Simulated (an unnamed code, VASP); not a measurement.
# One calculation of AlIn3As4, two programs

Contents of INCAR:

```
PREC = Accurate ; ENCUT = 600
EDIFF = 1E-7 ; ISMEAR = 0
SIGMA = 0.1 ; LREAL = F
LASPH = T ; NELM = 100
ALGO = Fast ; ISIF = 3
LWAVE = F ; LCHARG = F
GGA = PE ; IBRION = 2
NSW = 100 ; EDIFFG = -0.01
```

Contents of KPOINTS:

```
regular mesh
0
Gamma
  6 6 6
```

File POSCAR:

```
AlIn3As4
1.0
    6.0641743000      0.0000000000      0.0000000000
    0.0000000000      6.0641743000      0.0000000000
    0.0000000000      0.0000000000      6.0641743000
Al In As
1 3 4
Direct
    0.5000000000      0.5000000000      0.5000000000
    0.0000000000      0.0000000000      0.5000000000
    0.0000000000      0.5000000000      0.0000000000
    0.5000000000      0.0000000000      0.0000000000
    0.2610400000      0.2610400000      0.2610400000
    0.2610400000      0.7389600000      0.7389600000
    0.7389600000      0.2610400000      0.7389600000
    0.7389600000      0.7389600000      0.2610400000
```

Input for the unnamed code:

```yaml
crystal:
  lattice:
    - [6.0641743, 0.0, 0.0]
    - [0.0, 6.0641743, 0.0]
    - [0.0, 0.0, 6.0641743]
  atoms:
    - { symbol: Al, position: [0.5, 0.5, 0.5] }
    - { symbol: In, position: [0.0, 0.0, 0.5] }
    - { symbol: In, position: [0.0, 0.5, 0.0] }
    - { symbol: In, position: [0.5, 0.0, 0.0] }
    - { symbol: As, position: [0.26104, 0.26104, 0.26104] }
    - { symbol: As, position: [0.26104, 0.73896, 0.73896] }
    - { symbol: As, position: [0.73896, 0.26104, 0.73896] }
    - { symbol: As, position: [0.73896, 0.73896, 0.26104] }
basis:
  ecutwfc: 420
kpoints:
  mp_grid: { grid: [6, 6, 6] }
hamiltonian:
  xc: pbe
scf:
  occupations: { method: gaussian, width: 0.1 }
output:
  forces: true
  stress: true
  eigenvalues: true
relax:
  adjacent_minimum: "off"
  f_tol: 0.01
  max_steps: 80
  cell: { stress_tol: 0.05 }
```

Alike in both runs: task relaxation of cell and atoms; functional PBE; k mesh 6 × 6 × 6; occupations gaussian, width 0.1 eV; no spin polarisation.

```csv
,VASP,unnamed code
version,VASP 6.6.1,unnamed code
potentials or method,"VASP PAW PBE potentials, release 64 (Al, In_d, As)","scalar-relativistic, plane waves, PAW"
plane-wave cutoff (eV),600,420
valence electrons in the cell,62,102
```

VASP gave:

| Quantity | Value |
| --- | --- |
| gap on the k mesh at the Fermi level, each at its own relaxed structure (eV) | none |
| relaxed volume (Å³/atom) | 27.95 |
| relaxed length of the cell vector where the two differ most in proportion (Å) | 6.070 |

Estimate the unnamed code's values.

gap on the k mesh at the Fermi level, each at its own relaxed structure (eV): none; relaxed volume (Å³/atom): 27.88; relaxed length of the cell vector where the two differ most in proportion (Å): 6.064.

A gap of «none» marks a metal or a gap that the smearing closes. VASP's potentials hold 62 valence electrons a cell and the unnamed code's 102, so a difference there can come from the potentials and not from the codes.

How long it took:

|  | unnamed code | VASP |
| --- | --- | --- |
| wall time | 19 s | not given |
| run on | 4 threads | 1 core |
| processor | Arm Neoverse V1 | virtual AMD Turin |
| launch command | `dft run input.yaml --threads 4 --pin off --max-ram 8192MiB --backend cpu --events-out ev --progress --plain --runs-dir out` | `mpirun -np 1 vasp_std > vasp.out` |

Each run was timed once on a shared host, so it is rough. The unnamed code's time covers its whole relaxation, of 2 steps. The unnamed code was a development build.
